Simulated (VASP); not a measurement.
Write the native input for VASP 6.6.1 that does the following.

- Task: single point
- Functional: PBE
- Potentials or basis: VASP PAW PBE potentials, release 64 (Si, B, C)
- Cutoff: 520 eV
- k mesh: 6 × 6 × 4
- Occupations: gaussian, width 0.1 eV
- Spin: collinear spin
- Starting moments: [0.0, 0.0, 0.0, 0.0, 0.0, 1.0] μB
- Dipole correction: no
- Further INCAR settings: ALGO = Normal; EDIFF = 1e-07; NBANDS = 23

The structure of SiB4C lies in POSCAR:

```
SiB4C
1.0
    3.2877754649      0.0000000000      0.0000000000
    0.0000000000      3.2877754649      0.0000000000
    0.0000000000      0.0000000000      5.0457482858
Si B C
1 4 1
Direct
    0.0000000000      0.0000000000      0.0000000000
    0.0000000000      0.0000000000      0.6489226036
    0.5000000000      0.5000000000      0.1871361922
    0.5000000000      0.5000000000      0.8128638078
    0.0000000000      0.0000000000      0.3510773964
    0.5000000000      0.5000000000      0.5000000000
```

The cell was generated, and may not be a known phase.

The input as run:

INCAR

```
SYSTEM = SiB4C
ALGO = Normal
EDIFF = 1E-7
ENCUT = 520
GGA = PE
ISIF = 2
ISMEAR = 0
ISPIN = 2
LASPH = .True.
LCHARG = .False.
LORBIT = 11
LREAL = .False.
LWAVE = .False.
MAGMOM = 0 0 0 0 0 1
NBANDS = 23
NELM = 150
PREC = Accurate
SIGMA = 0.1
```

KPOINTS

```
k-points
0
Gamma
  6 6 4
  0 0 0
```

Potentials or basis: VASP PAW PBE potentials, release 64 (Si, B, C).

The run is started by

```console
$ cat potpaw_PBE.64/Si/POTCAR potpaw_PBE.64/B/POTCAR potpaw_PBE.64/C/POTCAR > POTCAR
$ mpirun -np 1 vasp_std > vasp.out
```

It gave:

```yaml
Pressure: -0.1 GPa
Largest_force: 0.026 eV/Å
Band_gap_on_the_k_mesh: zero (filled and empty bands overlap)
Net_moment: 0.00 μB per cell
Valence_electrons_inside_the_program's_atomic_spheres: Si 1.74; B 1.96, 1.70 (each value once); C 2.30
```

It took 23 s on 1 thread of Intel(R) Xeon(R) 6975P-C (Granite Rapids), with other jobs on the host, peak memory 0.2 GiB.
